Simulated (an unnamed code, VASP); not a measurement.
Two plane-wave programs on GaP

Contents of INCAR:

```
SYSTEM = GaP
  PREC = Accurate
  ENCUT = 400
  EDIFF = 1E-6
  ISMEAR = 0
  SIGMA = 0.05
  LREAL = .FALSE.
  LASPH = .TRUE.
  NELM = 120
  ALGO = Normal
  ISIF = 2
  LWAVE = .FALSE.
  LCHARG = .FALSE.
  LDIPOL = .TRUE.
  IDIPOL = 3
  DIPOL = 0.5 0.5 0.360
  GGA = PE
  IVDW = 12
  NBANDS = 26
  GGA_COMPAT = .FALSE.
  NELMDL = -8
```

Contents of KPOINTS:

```
Automatic mesh
0
G
  9 9 1
  0 0 0
```

File POSCAR:

```
GaP
1.0
    3.8812079030      0.0000000000      0.0000000000
   -1.9406039515      3.3612246414      0.0000000000
    0.0000000000      0.0000000000     18.2936108563
Ga P
2 2
Direct
    0.3333333333      0.6666666667      0.2676784516
    0.2222222222      0.7777777778      0.4730400643
    0.6666666667      0.3333333333      0.2459875218
    0.5555555556      0.4444444444      0.4513491346
```

Input for the unnamed code:

```yaml
crystal:
  lattice:
    - [3.881207903, 0.0, 0.0]
    - [-1.9406039515, 3.3612246414, 0.0]
    - [0.0, 0.0, 18.2936108563]
  atoms:
    - { symbol: Ga, position: [0.3333333333, 0.6666666667, 0.2676784516] }
    - { symbol: P, position: [0.6666666667, 0.3333333333, 0.2459875218] }
    - { symbol: Ga, position: [0.2222222222, 0.7777777778, 0.4730400643] }
    - { symbol: P, position: [0.5555555556, 0.4444444444, 0.4513491346] }
basis:
  ecutwfc: 420
kpoints:
  mp_grid: { grid: [9, 9, 1] }
hamiltonian:
  xc: pbe
  pseudopotentials: { kind: paw, paw: { folder: soft_1 } }
  dispersion: d3bj
scf:
  occupations: { method: gaussian, width: 0.05 }
output:
  forces: true
  eigenvalues: true
efield:
  axis: 3
  dipole_correction: true
  ramp_width: 0.04
```

Alike in both runs: task single point; functional PBE; dispersion D3(BJ); k mesh 9 × 9 × 1; occupations gaussian, width 0.05 eV; no spin polarisation.

|  | VASP | unnamed code |
| --- | --- | --- |
| version | VASP 6.6.1 | unnamed code |
| potentials or method | VASP PAW PBE potentials, release 64 (Ga_d, P), cutoff 400 eV | scalar-relativistic, plane waves, PAW |
| valence electrons in the cell | 36 | 36 |

The unnamed code gave:

| Property | Result |
| --- | --- |
| gap on the k mesh at the Fermi level (eV) | 0.74 |
| least direct gap on the mesh (eV) | 0.84 |
| rms of the force components (eV/Å) | 0.120 |

**Question.** Estimate VASP's values.

**Answer.** gap on the k mesh at the Fermi level (eV): 0.75; least direct gap on the mesh (eV): 0.84; rms of the force components (eV/Å): 0.120.

How long it took:

|  | unnamed code | VASP |
| --- | --- | --- |
| wall time | 29 s | not given |
| run on | 1 thread | 1 core |
| processor | Arm Neoverse N1 | AMD EPYC 7R43 (Zen 3) |
| launch command | `dft run input.yaml --threads 1 --pin off --max-ram 3072MiB --backend cpu --events-out ev --progress --plain --runs-dir out` | `mpirun -np 1 vasp_std > vasp.out` |

Each run was timed once on a host shared with other jobs, which can slow it. A run may also have computed things that aren't shown. The unnamed code was a development build.
